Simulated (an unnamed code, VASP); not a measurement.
## Two plane-wave programs on LaHf3

```
La Hf
1.0
     4.64001    0.00000    0.00000
     0.00000    4.64001    0.00000
     0.00000    0.00000    4.64001
La Hf
1 3
Direct
  0.00000 0.00000 0.00000
  0.00000 0.50000 0.50000
  0.50000 0.50000 0.00000
  0.50000 0.00000 0.50000
```

Change from the starting cell: species swapped into the La3Ga type (Pm-3m, No. 221).

Alike in both runs: functional PBE; k mesh 10 × 10 × 10; occupations gaussian, width 0.1 eV; no spin polarisation.

The unnamed code relaxed the structure, and its values are those at the end. VASP's run is a single point on that final structure, the one shown.

```csv
,VASP,unnamed code
version,VASP 6.6.1,unnamed code
potentials or method,"VASP PAW PBE potentials, release 64 (La, Hf_pv)","scalar-relativistic, plane waves, PAW"
plane-wave cutoff (eV),520,420
valence electrons in the cell,41,89
```

```tsv
	VASP	unnamed code	unnamed code less VASP
gap on the k mesh at the Fermi level (eV)	none	none	-
pressure (GPa)	-0.3	0.0	+0.26
```

A gap of «none» marks a metal or a gap that the smearing closes. VASP's potentials hold 41 valence electrons a cell and the unnamed code's 89, so a difference there can come from the potentials and not from the codes.

Neither program's run includes spin-orbit coupling.

How long it took:

|  | unnamed code | VASP |
| --- | --- | --- |
| wall time | 78 s | not given |
| run on | 1 thread | 1 core |
| processor | Arm Neoverse V2 | AMD EPYC 9R45 (Zen 5) |
| launch command | `dft run input.yaml --threads 1 --pin off --max-ram 2048MiB --backend cpu --events-out ev --progress --plain --runs-dir out` | `mpirun -np 1 vasp_std > vasp.out` |

Each time is that of a single run on a shared host, so it is rough. The unnamed code's time covers its whole relaxation, of 5 steps. The unnamed code was a development build.
